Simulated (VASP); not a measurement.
Set up this calculation in VASP 6.6.1, as the native input.

| Item | Value |
| --- | --- |
| Task | single point |
| Functional | PBE |
| Potentials or basis | VASP PAW PBE potentials, release 64 (Br) |
| Cutoff | 500 eV |
| k mesh | 14 × 14 × 14 |
| Occupations | fermi-dirac, width 0.08 eV |
| Spin | no spin polarisation |
| Dipole correction | no |
| Further INCAR settings | ALGO = Normal; EDIFF = 1e-06; NBANDS = 10 |

The structure of Br lies in POSCAR:

```
Br
1.0
    0.0000000000      2.3660431952      2.3660431952
    2.3660431952      0.0000000000      2.3660431952
    2.3660431952      2.3660431952      0.0000000000
Br
1
Direct
    0.0000000000      0.0000000000      0.0000000000
```

One way to write it, as run:

INCAR

```
SYSTEM = Br
  PREC = Accurate
  ENCUT = 500
  EDIFF = 1E-6
  ISMEAR = -1
  SIGMA = 0.08
  LREAL = .FALSE.
  LASPH = .TRUE.
  NELM = 120
  ALGO = Normal
  ISIF = 2
  LWAVE = .FALSE.
  LCHARG = .TRUE.
  GGA = PE
  LELF = .TRUE.
  LVHAR = .TRUE.
  NBANDS = 10
  GGA_COMPAT = .FALSE.
```

KPOINTS

```
regular mesh
0
G
  14 14 14
  0 0 0
```

Potentials or basis: VASP PAW PBE potentials, release 64 (Br).

The run is started by

```bash
$ cat potpaw_PBE.64/Br/POTCAR > POTCAR
$ mpirun -np 1 vasp_std > vasp.out
```

Results of the run:

```
Pressure               : 0.0 GPa
Band gap on the k mesh : zero (an odd number of electrons rules out a gap without spin polarisation)
```

Caveat: an odd number of electrons without spin polarisation forces a metal; a magnetic or distorted state may lie lower.

Run time: 14 s on 1 thread of Intel Xeon 8481C (shared host), peak memory 0.15 GiB.
